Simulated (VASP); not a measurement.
Wanted: the native input for a VASP 6.6.1 run.

```
Task                   : single point
Functional             : r2SCAN
Potentials or basis    : VASP PAW PBE potentials, release 64 (B, N)
Cutoff                 : 660 eV
k mesh                 : 12 × 12 × 6
Occupations            : gaussian, width 0.05 eV
Spin                   : no spin polarisation
Dipole correction      : no
Further INCAR settings : ALGO = Normal; EDIFF = 1e-06; NBANDS = 16
```

The system is BN.

```
CELL_PARAMETERS angstrom
2.45178 0.00000 0.00000
-1.22589 2.12331 0.00000
0.00000 0.00000 4.22685
ATOMIC_POSITIONS crystal
B 0.66667 0.33333 0.99972
B 0.33333 0.66667 0.49972
N 0.66667 0.33333 0.62528
N 0.33333 0.66667 0.12528
```

This cell differs from its parent crystal: strain -0.040 along x and y, +0.000 along z.

These files were run (other wordings do the same):

POSCAR

```
BN
1.0
    2.4517820176      0.0000000000      0.0000000000
   -1.2258910088      2.1233055118      0.0000000000
    0.0000000000      0.0000000000      4.2268550000
B N
2 2
Direct
    0.6666666667      0.3333333333      0.9997240000
    0.3333333333      0.6666666667      0.4997240000
    0.6666666667      0.3333333333      0.6252760000
    0.3333333333      0.6666666667      0.1252760000
```

INCAR.step1

```
ALGO = Normal
EDIFF = 1E-5
ENCUT = 660
GGA = PE
GGA_COMPAT = F
ISMEAR = 0
LASPH = T
LCHARG = F
LREAL = F
LWAVE = T
NBANDS = 16
NELM = 120
PREC = Accurate
SIGMA = 0.05
```

INCAR.step2

```
ALGO = Normal
EDIFF = 1E-6
ENCUT = 660
GGA_COMPAT = F
ISIF = 2
ISMEAR = 0
ISTART = 1
LASPH = T
LCHARG = F
LMIXTAU = T
LREAL = F
LWAVE = F
METAGGA = R2SCAN
NBANDS = 16
NELM = 120
PREC = Accurate
SIGMA = 0.05
```

KPOINTS

```
k-points
0
Gamma
  12 12 6
```

Potentials or basis: VASP PAW PBE potentials, release 64 (B, N).

Command:

```bash
$ cat potpaw_PBE.64/B/POTCAR potpaw_PBE.64/N/POTCAR > POTCAR
$ cp INCAR.step1 INCAR
$ mpirun -np 1 vasp_std > vasp.out
$ cp INCAR.step2 INCAR
$ mpirun -np 1 vasp_std > vasp.out
```

Results of the run:

The pressure is 33.1 GPa. The largest force is 0.122 eV/Å and the band gap on the k mesh is 5.42 eV (least direct gap 8.26 eV).

Caveat: the cell differs from its parent crystal (strain -0.040 along x and y, +0.000 along z); the stress differs along the axes, from 1 to 49 GPa; the PAW data sets were made with another functional, which shifts forces and pressure a little.

Run time: 2.5 min on 1 thread of Intel(R) Xeon(R) Processor (Emerald Rapids) (shared host), peak memory 0.17 GiB.
